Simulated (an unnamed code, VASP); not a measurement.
Ni: VASP beside the unnamed code

```xyz
2
Lattice="2.4829 0.0000 0.0000 -1.2415 2.1503 0.0000 0.0000 0.0000 4.0886" Properties=species:S:1:pos:R:3 pbc="T T T"
Ni    0.0000    1.4335    3.0665
Ni    1.2415    0.7168    1.0222
```

Alike in both runs: task single point; functional PBE; k mesh 20 × 20 × 10; occupations gaussian, width 0.05 eV; collinear spin.

|  | VASP | unnamed code |
| --- | --- | --- |
| version | VASP 6.6.1 | unnamed code |
| potentials or method | VASP PAW PBE potentials, release 64 (Ni) | scalar-relativistic, plane waves, PAW |
| plane-wave cutoff (eV) | 600 | 600 |
| valence electrons in the cell | 20 | 36 |

|  | VASP | unnamed code | unnamed code less VASP |
| --- | --- | --- | --- |
| gap on the k mesh at the Fermi level (eV) | none | none | - |
| pressure (GPa) | -0.1 | 0.0 | +0.06 |
| net moment per atom (μB) | 0.63 | 0.64 | +0.008 |
| size of the moment on the site where the two differ most (μB) | 0.65 | 0.68 | +0.036 |

Site moments also hang on the region over which each program counts them. A gap of «none» marks a metal or a gap that the smearing closes. The functional is the same, so the differences come from potentials, cutoffs and numerics. VASP's potentials hold 20 valence electrons a cell and the unnamed code's 36, so a difference there can come from the potentials and not from the codes.
